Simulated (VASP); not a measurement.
Nb: electric field gradients with PBEsol

Crystal: Nb.

```
Nb
1.0
     0.00000    2.11500    2.09385
     2.11500    0.00000    2.09385
     2.11500    2.11500    0.00000
Nb
1
Direct
  0.00000 0.00000 0.00000
```

This cell differs from its parent crystal: zz strain of -1 %.

```
Program                : VASP 6.6.1
Task                   : electric field gradients
Functional             : PBEsol
Potentials or basis    : VASP PAW PBE potentials, release 64 (Nb_sv)
Cutoff                 : 400 eV
k mesh                 : 13 × 13 × 13
Occupations            : fermi-dirac, width 0.08 eV
Spin                   : no spin polarisation
Dipole correction      : no
Further INCAR settings : ALGO = Normal; EDIFF = 1e-08; NBANDS = 12
```

```
Pressure                                : -6.0 GPa
Band gap on the k mesh                  : zero (an odd number of electrons rules out a gap without spin polarisation)
Largest electric field gradient by atom : Nb +6.4 V/Å²
```

Stress tensor (GPa, compression positive):
```
-5.05  0.00  0.00
 0.00 -5.05  0.00
 0.00  0.00 -7.81
```

Levels at points of the mesh, in eV from the Fermi level:
```csv
k point,band 3,band 4,band 5,band 6,band 7,band 8,band 9,band 10
"(0.00, 0.00, 0.00)",-30.08,-30.08,-6.22,0.08,0.08,0.20,2.64,2.80
```

Electric field gradients, principal values (V/Å²):
```tsv
atom	least	middle	greatest (by size)
1 Nb	-3.195	-3.195	6.389
```

It took 20 s on 1 thread of Intel Xeon 8481C (shared host), peak memory 0.14 GiB.

Caveat: the cell differs from its parent crystal (zz strain of -1 %); the cell stands under tension; without QUAD_EFG the Cq values of the log hold for a quadrupole moment of 1 mb, not for the nuclei; the PAW data sets were made with another functional, which shifts forces and pressure a little.
